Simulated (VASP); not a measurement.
Write the native input for VASP 6.6.1 that does the following.

```yaml
Task: single point
Functional: PBE
Dispersion: D3(BJ)
Potentials_or_basis: VASP PAW PBE potentials, release 64 (Si, H, O)
Cutoff: 520 eV
k_mesh: 1 × 1 × 1
Occupations: gaussian, width 0.03 eV
Spin: no spin polarisation
Dipole_correction: no
Further_INCAR_settings: LREAL = Auto; ALGO = Normal; EDIFF = 1e-06; NBANDS = 147; NELMDL = -8
```

The structure of Si48H18O lies in POSCAR:

```
Si48H18O
1.0
    7.6805940000      7.6805940000      0.0000000000
   -7.6805940000      7.6805940000      0.0000000000
    0.0000000000      0.0000000000     23.4276500000
Si H O
48 18 1
Direct
   -0.3150622204      0.3134994507      0.4097218458
   -0.1865217065     -0.3175490724      0.4097722563
    0.0434531496     -0.0438156216      0.4334105213
    0.3162657081      0.1853017488      0.4096666973
   -0.0397620288     -0.4614516794      0.4394650338
    0.1994818370     -0.1972044089      0.4188967737
    0.4591979475      0.0364519984      0.4397097874
    0.5391419596     -0.5400835534      0.4404350842
   -0.1257113057      0.3890091704      0.3769326842
   -0.1158237891     -0.1272993339      0.3770567684
    0.1266717132      0.1147670349      0.3763702719
    0.3893391579      0.3751429902      0.3775930151
    0.1129319555     -0.3746714772      0.3785246920
    0.3739359872     -0.1119037798      0.3756949161
    0.6100401870      0.1235256023      0.3780041532
    0.6236867878     -0.3900930058      0.3774627844
   -0.0005462468      0.2512850569      0.3240820996
    0.0031035360     -0.2505323156      0.3135323432
    0.2511836975     -0.0003745804      0.3118516368
    0.5002516732      0.2496642838      0.3122261516
    0.2494615651     -0.5005411040      0.3250691384
    0.5006447418     -0.2501287010      0.3243667632
    0.7482709020      0.0000298154      0.3243501589
    0.7502612428     -0.4990159615      0.3118726804
   -0.1270385468      0.1265155403      0.2648381720
   -0.1221361915     -0.3747398313      0.2568907253
    0.1240516684     -0.1236493558      0.2564851788
    0.3763157511      0.1241909805      0.2560464665
    0.1267757416     -0.6262755198      0.2644275034
    0.3729470012     -0.3735594539      0.2650349480
    0.6266613624     -0.1270665394      0.2642244100
    0.6237993442     -0.6233957295      0.2562938238
   -0.2488279552      0.2487227550      0.2024613224
   -0.2505767132     -0.2489626453      0.2024385288
   -0.0039320527      0.0036471789      0.2028113362
    0.2487080426      0.2515130340      0.2022759005
    0.0036326617     -0.5032212352      0.2027438091
    0.2513054329     -0.2513250928      0.2024836891
    0.5035452987     -0.0038355106      0.2025804551
    0.4957709000     -0.4960822041      0.2027777007
   -0.1249999675      0.3750000325      0.1455079788
   -0.1250000325     -0.1250000325      0.1455079788
    0.1250000325      0.1250000325      0.1455079788
    0.3750000325      0.3750000325      0.1455079788
    0.1249999675     -0.3750000325      0.1455079788
    0.3750000325     -0.1249999675      0.1455079788
    0.6250000325      0.1250000325      0.1455079788
    0.6250000325     -0.3749999675      0.1455079788
   -0.0483719749      0.2983720400      0.1067119835
   -0.2016280251      0.4516279600      0.1067119835
   -0.0483720400     -0.2016280251      0.1067119835
   -0.2016280251     -0.0483720400      0.1067119835
    0.2016280251      0.0483720400      0.1067119835
    0.0483720400      0.2016280251      0.1067119835
    0.4516279600      0.2983719749      0.1067119835
    0.2983719749      0.4516279600      0.1067119835
    0.2016280251     -0.4516279600      0.1067119835
    0.0483719749     -0.2983720400      0.1067119835
    0.4516279600     -0.2016280251      0.1067119835
    0.2983720400     -0.0483719749      0.1067119835
    0.7016279600      0.0483719749      0.1067119835
    0.5483720400      0.2016280251      0.1067119835
    0.7016280251     -0.4516279600      0.1067119835
    0.5483719749     -0.2983720400      0.1067119835
    0.1287811203     -0.1114023863      0.4957115204
    0.2919677176     -0.1586471697      0.5099542634
    0.2141172935     -0.1947338969      0.4969672161
```

The input as run:

INCAR

```
PREC = Accurate
ENCUT = 520
EDIFF = 1E-6
ISMEAR = 0
SIGMA = 0.03
LREAL = Auto
LASPH = True
NELM = 120
ALGO = Normal
ISIF = 2
LWAVE = False
LCHARG = True
GGA = PE
IVDW = 12
LELF = True
LVHAR = True
NBANDS = 147
GGA_COMPAT = False
NELMDL = -8
```

KPOINTS

```
regular mesh
0
Gamma
  1 1 1
```

Potentials or basis: VASP PAW PBE potentials, release 64 (Si, H, O).

The run is started by

```sh
$ cat potpaw_PBE.64/Si/POTCAR potpaw_PBE.64/H/POTCAR potpaw_PBE.64/O/POTCAR > POTCAR
$ mpirun -np 1 vasp_gam > vasp.out
```

Results of the run:

```yaml
Largest_force: 0.343 eV/Å
Dispersion_energy_per_atom: -0.189 eV
```

Caveat: the k points lie up to 0.58 Å⁻¹ apart; there is no dipole correction, which matters where the two faces differ.

It took 33 min on 1 thread of Oxide Virtual Turin-like Processor (shared host), peak memory 2 GiB.
